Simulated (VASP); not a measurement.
# Cr (Pm-3m) in VASP: further runs

Runs on Cr. Level: r2SCAN. Tasks: single point.

Everything below comes from runs of VASP 6.6.1. Logs are shortened: lines on timing, memory, paths and dates and some standing lists are left out, and cuts for length are marked.

**1. The cell of the first run**

Symmetry: Pm-3m, No. 221, cubic system. Conventional cell: a = 2.316 Å, b = 2.316 Å, c = 2.316 Å, α = 90.00°, β = 90.00°, γ = 90.00°. Cr (site symmetry m-3m) has 6 Cr at 2.32 Å within 3.1 Å.

This isn't the form of Cr at room conditions, which is bcc.

**2. Single point, r2SCAN, collinear spin, ferromagnetic start**

The input, POSCAR:

```
Cr
1.0
    2.3160763298      0.0000000000      0.0000000000
    0.0000000000      2.3160763298      0.0000000000
    0.0000000000      0.0000000000      2.3160763298
Cr
1
Direct
    0.0000000000      0.0000000000      0.0000000000
```

The input, INCAR.step1:

```
SYSTEM = Cr
PREC     = Accurate       ! precision mode
ENCUT    = 770            ! plane-wave cutoff, eV
ISMEAR   = -1             ! smearing method
SIGMA    = 0.05           ! smearing width, eV
LREAL    = .False.        ! projectors in reciprocal space
LASPH    = .True.         ! aspherical terms in the spheres
NELM     = 200            ! most SCF steps
ISPIN    = 2              ! spin polarisation
MAGMOM   = 1.5            ! initial moments
LMAXMIX  = 4              ! l up to which the mixer works
NBANDS   = 17             ! bands
GGA      = PE             ! functional
ALGO     = Normal         ! electronic algorithm
EDIFF    = 1E-5           ! SCF threshold, eV
LWAVE    = .True.         ! write WAVECAR
LCHARG   = .False.        ! write CHGCAR
GGA_COMPAT= .False.
```

The input, INCAR.step2:

```
SYSTEM = Cr
PREC     = Accurate       ! precision mode
ENCUT    = 770            ! plane-wave cutoff, eV
EDIFF    = 1E-6           ! SCF threshold, eV
ISMEAR   = -1             ! smearing method
SIGMA    = 0.05           ! smearing width, eV
LREAL    = .False.        ! projectors in reciprocal space
LASPH    = .True.         ! aspherical terms in the spheres
NELM     = 200            ! most SCF steps
ALGO     = Normal         ! electronic algorithm
ISIF     = 2              ! what is computed and relaxed
LWAVE    = .False.        ! write WAVECAR
LCHARG   = .False.        ! write CHGCAR
ISPIN    = 2              ! spin polarisation
MAGMOM   = 1.5            ! initial moments
LORBIT   = 11             ! projections on sites
LMAXMIX  = 4              ! l up to which the mixer works
METAGGA  = R2SCAN         ! meta-GGA
LMIXTAU  = .True.       
NBANDS   = 17             ! bands
ISTART   = 1            
GGA_COMPAT= .False.
```

The input, KPOINTS:

```
regular mesh
0
Gamma
  13 13 13
  0 0 0
```

Potentials or basis: VASP PAW PBE potentials, release 64 (Cr_sv).

Run with:

```
$ cat potpaw_PBE.64/Cr_sv/POTCAR > POTCAR
$ cp INCAR.step1 INCAR
$ mpirun -np 1 vasp_std > vasp.out
$ cp INCAR.step2 INCAR
$ mpirun -np 1 vasp_std > vasp.out
```

OUTCAR:

```text
SYSTEM = Cr
   PREC = Accurate
   ENCUT = 770
   EDIFF = 1E-6
   ISMEAR = -1
   LREAL = .False.
   LASPH = .True.
   NELM = 200
   ISIF = 2
   ISPIN = 2
   LORBIT = 11
   METAGGA = R2SCAN
   ISTART = 1

 ion  position               nearest neighbor table
   1  0.000  0.000  0.000-

  LATTYP: Found a simple cubic cell.
 ALAT       =     2.3160763298

  Lattice vectors:

 A1 = (   2.3160763298,   0.0000000000,   0.0000000000)
 A2 = (   0.0000000000,   2.3160763298,   0.0000000000)
 A3 = (   0.0000000000,   0.0000000000,   2.3160763298)

Analysis of symmetry for initial positions (statically):
=====================================================================
 Subroutine PRICEL returns:
 Original cell was already a primitive cell.

 Routine SETGRP: Setting up the symmetry group for a
 simple cubic supercell.

 Subroutine GETGRP returns: Found 48 space group operations
 (whereof 48 operations were pure point group operations)
 out of a pool of 48 trial point group operations.

The static configuration has the point symmetry O_h .

Analysis of symmetry for dynamics (positions and initial velocities):
=====================================================================
 Subroutine PRICEL returns:
 Original cell was already a primitive cell.

 Routine SETGRP: Setting up the symmetry group for a
 simple cubic supercell.

 Subroutine GETGRP returns: Found 48 space group operations
 (whereof 48 operations were pure point group operations)
 out of a pool of 48 trial point group operations.

The dynamic configuration has the point symmetry O_h .

Analysis of structural, dynamic, and magnetic symmetry:
=====================================================================
 Subroutine PRICEL returns:
 Original cell was already a primitive cell.

 Routine SETGRP: Setting up the symmetry group for a
 simple cubic supercell.

 Subroutine GETGRP returns: Found 48 space group operations
 (whereof 48 operations were pure point group operations)
 out of a pool of 48 trial point group operations.

The overall configuration has the point symmetry O_h .

 Subroutine INISYM returns: Found 48 space group operations
 (whereof 48 operations are pure point group operations),
 and found     1 'primitive' translations

----------------------------------------------------------------------------------------

                                     Primitive cell

  volume of cell :      12.4239

  direct lattice vectors                    reciprocal lattice vectors
     2.316076330  0.000000000  0.000000000     0.431764699  0.000000000  0.000000000
     0.000000000  2.316076330  0.000000000     0.000000000  0.431764699  0.000000000
     0.000000000  0.000000000  2.316076330     0.000000000  0.000000000  0.431764699

  length of vectors
     2.316076330  2.316076330  2.316076330     0.431764699  0.431764699  0.431764699

  position of ions in fractional coordinates (direct lattice)
     0.000000000  0.000000000  0.000000000

  ion indices of the primitive-cell ions
   primitive index   ion index
                 1           1

----------------------------------------------------------------------------------------

 KPOINTS: regular mesh

Automatic generation of k-mesh.
 Grid dimensions read from file:
 generate k-points for:   13   13   13

 Generating k-lattice:

  Cartesian coordinates                     Fractional coordinates (reciprocal lattice)
     0.033212669  0.000000000  0.000000000     0.076923077  0.000000000  0.000000000
     0.000000000  0.033212669  0.000000000     0.000000000  0.076923077  0.000000000
     0.000000000  0.000000000  0.033212669     0.000000000  0.000000000  0.076923077

  Length of vectors
     0.033212669  0.033212669  0.033212669

  Shift w.r.t. Gamma in fractional coordinates (k-lattice)
     0.000000000  0.000000000  0.000000000

 Subroutine IBZKPT returns following result:
 ===========================================

 Found     84 irreducible k-points:

 Following reciprocal coordinates:
            Coordinates               Weight
  0.000000  0.000000  0.000000      1.000000
  0.076923  0.000000  0.000000      6.000000
  0.153846  0.000000  0.000000      6.000000
  0.230769  0.000000  0.000000      6.000000
  0.307692  0.000000  0.000000      6.000000
  0.384615  0.000000  0.000000      6.000000
[... 16 lines left out ...]
  0.307692  0.307692  0.000000     12.000000
  0.384615  0.307692  0.000000     24.000000
 [... further k-points ...]
   k-points           NKPTS =     84   k-points in BZ     NKDIM =     84   number of bands    NBANDS=     17
   number of dos      NEDOS =    301   number of ions     NIONS =      1
   total plane-waves  NPLWV =  13824
   dimension x,y,z NGX =    24 NGY =   24 NGZ =   24
   dimension x,y,z NGXF=    48 NGYF=   48 NGZF=   48
   ions per type =               1
   NGX,Y,Z   is equivalent  to a cutoff of  17.23, 17.23, 17.23 a.u.
   NGXF,Y,Z  is equivalent  to a cutoff of  34.45, 34.45, 34.45 a.u.
 SYSTEM =  Cr
   PREC   = accura    normal or accurate (medium, high low for compatibility)
   ISTART =      1    job   : 0-new  1-cont  2-samecut
   ICHARG =      0    charge: 1-file 2-atom 10-const
   ISPIN  =      2    spin polarized calculation?
   LNONCOLLINEAR =      F non collinear calculations
   LSORBIT =      F    spin-orbit coupling
   LASPH  =      T    aspherical Exc in radial PAW
   ENCUT  =  770.0 eV  56.59 Ry    7.52 a.u.   5.24  5.24  5.24*2*pi/ulx,y,z
   NELM   =    200;   NELMIN=  2; NELMDL=  0     # of ELM steps
   EDIFF  = 0.1E-05   stopping-criterion for ELM
   LREAL  =      F    real-space projection
   EDIFFG = 0.1E-04   stopping-criterion for IOM
   NSW    =      0    number of steps for IOM
   IBRION =     -1    ionic relax: 0-MD 1-quasi-New 2-CG
   NFREE  =      0    steps in history (QN), initial steepest desc. (CG)
   ISIF   =      2    stress and relaxation
   ISYM   =      2    0-nonsym 1-usesym 2-fastsym
   POTIM  = 0.5000    time-step for ionic-motion
   TEBEG  =    0.0;   TEEND  =   0.0 temperature during run
   PSTRESS=    0.0 pullay stress
   NELECT =      14.0000    total number of electrons
   NUPDOWN=      -1.0000    fix difference up-down
   EMIN   =  10.00;   EMAX   =-10.00  energy-range for DOS
   EFERMI =   0.00;   METHOD = LEGACY
   ISMEAR =    -1;   SIGMA  =   0.05  broadening in eV -4-tet -1-fermi 0-gaus
   EFERMI_NEDOS =   21; number of points for ismear=-14 and -15
   IALGO  =     38    algorithm
   IMIX   =      4    mixing-type and parameters
     AMIX     =   0.40;   BMIX     =  1.00
     AMIX_MAG =   1.60;   BMIX_MAG =  1.00
  volume/ion in A,a.u.               =      12.42        83.84
  Fermi-wavevector in a.u.,A,eV,Ry     =   1.703588  3.219315 39.487005  2.902213
  Thomas-Fermi vector in A             =   2.783147
   LORBIT       =     11    0 simple, 1 ext, 2 COOP (PROOUT), +10 PAW based schemes
   METAGGA = R2SCAN    functional components
   LHFCALC =     F    Hartree Fock is set to
   AEXX    =    0.0000 exact exchange contribution
   IVDW    =     0    specifies the selected vdW correction
   LEPSILON=     F    determine dielectric tensor
   LRPA    =     F    only Hartree local field effects (RPA)
 spin polarized calculation
  energy-cutoff  :      770.00
  volume of cell :       12.42
 maximum number of plane-waves:       624
 NGX is ok and might be reduce to    24

 number of electron      14.0000010 magnetization       0.0000288

 Free energy of the ion-electron system (eV)
  ---------------------------------------------------
  ext. energy  EPLUGINS =         0.00000000
  ---------------------------------------------------
  free energy    TOTEN  =       -13.78046432 eV

  energy without entropy =      -13.76879238  energy(sigma->0) =      -13.77462835

 E-fermi :  12.8571     XC(G=0): -14.2913

 val. band max:       12.8508387091   @ k =   0.4615   0.3846   0.1538
 cond. band min:      12.8912604560   @ k =   0.3846   0.3077   0.1538
 fundamental gap:      0.0404217469
 Fermi energy:        12.8570856861

 spin component 1

 k-point     1 :       0.0000    0.0000    0.0000
  band No.  band energies     occupation
      1     -61.8275      1.00000
      2     -31.2873      1.00000
      3     -31.2873      1.00000
      4     -31.2873      1.00000
      5       4.8335      1.00000
      6       9.2054      1.00000
[... 9 lines left out ...]
     16      43.0912      0.00000
     17      52.3856      0.00000

 k-point     2 :       0.0769    0.0000    0.0000
  band No.  band energies     occupation
      1     -61.8168      1.00000
      2     -31.3577      1.00000
      3     -31.2814      1.00000
      4     -31.2814      1.00000
      5       5.0355      1.00000
      6       9.2498      1.00000
[... 9 lines left out ...]
     16      44.1170      0.00000
     17      51.5356      0.00000
[... 421 lines left out ...]
 k-point    24 :       0.3846    0.3077    0.0000
  band No.  band energies     occupation
      1     -61.5390      1.00000
      2     -32.2098      1.00000
      3     -31.9606      1.00000
      4     -31.1308      1.00000
      5       8.8108      1.00000
      6      10.3906      1.00000
[... 9 lines left out ...]
     16      45.2651      0.00000
     17      49.1984      0.00000

 [... further k-points ...]

 spin component 2

 k-point     1 :       0.0000    0.0000    0.0000
  band No.  band energies     occupation
      1     -61.8275      1.00000
      2     -31.2873      1.00000
      3     -31.2873      1.00000
      4     -31.2873      1.00000
      5       4.8335      1.00000
      6       9.2055      1.00000
[... 9 lines left out ...]
     16      43.0912      0.00000
     17      52.3856      0.00000

 k-point     2 :       0.0769    0.0000    0.0000
  band No.  band energies     occupation
      1     -61.8168      1.00000
      2     -31.3577      1.00000
      3     -31.2814      1.00000
      4     -31.2814      1.00000
      5       5.0355      1.00000
      6       9.2498      1.00000
[... 9 lines left out ...]
     16      44.1170      0.00000
     17      51.5355      0.00000
[... 421 lines left out ...]
 k-point    24 :       0.3846    0.3077    0.0000
  band No.  band energies     occupation
      1     -61.5390      1.00000
      2     -32.2098      1.00000
      3     -31.9606      1.00000
      4     -31.1308      1.00000
      5       8.8108      1.00000
      6      10.3906      1.00000
[... 9 lines left out ...]
     16      45.2651      0.00000
     17      49.1984      0.00000

 [... further k-points ...]

------------------------ aborting loop because EDIFF is reached ----------------------------------------

  FORCE on cell =-STRESS in cart. coord.  units (eV):
  Direction    XX          YY          ZZ          XY          YZ          ZX
  --------------------------------------------------------------------------------------
  -------------------------------------------------------------------------------------
  Total       -0.0244879     -0.0244879     -0.0244879     -0.0000000     -0.0000000      0.0000000
  in kB       -3.1579374     -3.1579374     -3.1579374     -0.0000000     -0.0000000      0.0000000
  external PRESSURE =      -3.1579374 kB  Pullay stress =       0.0000000 kB

 VOLUME and BASIS-vectors are now :
 -----------------------------------------------------------------------------
  energy-cutoff  :      770.00
  volume of cell :       12.42
      direct lattice vectors                 reciprocal lattice vectors
     2.316076330  0.000000000  0.000000000     0.431764699  0.000000000  0.000000000
     0.000000000  2.316076330  0.000000000     0.000000000  0.431764699  0.000000000
     0.000000000  0.000000000  2.316076330     0.000000000  0.000000000  0.431764699

 POSITION                                       TOTAL-FORCE (eV/Angst)
 -----------------------------------------------------------------------------------
      0.00000      0.00000      0.00000         0.000000      0.000000      0.000000
 -----------------------------------------------------------------------------------
    total drift:                                0.000000     -0.000000      0.000000

  FREE ENERGIE OF THE ION-ELECTRON SYSTEM (eV)
  ---------------------------------------------------
  free  energy   TOTEN  =       -13.7804643194 eV

  energy  without entropy=      -13.7687923765  energy(sigma->0) =      -13.77462835

 total charge

# of ion       s       p       d       tot
------------------------------------------
    1        2.204   6.006   3.719  11.928

 magnetization (x)

# of ion       s       p       d       tot
------------------------------------------
    1        0.000   0.000   0.000   0.000
```

Run time: 2.4 min. Hardware: 1 thread of Intel Xeon Platinum 8488C (Sapphire Rapids), shared host; peak memory 0.18 GiB.

Results:

```
Free energy                                           : -13.7805 eV
Pressure                                              : -0.3 GPa
Band gap on the k mesh                                : zero (filled and empty bands overlap)
Net moment                                            : 0.00 μB per cell
Valence electrons inside the program's atomic spheres : Cr 11.93
```

Caveat: the moments typed at the start vanished in this run; the PAW data sets were made with another functional, which shifts forces and pressure a little.

(Part 1 of 2 ends here.)

The gap in the log of VASP goes by the Fermi energy; the results here count the filled bands.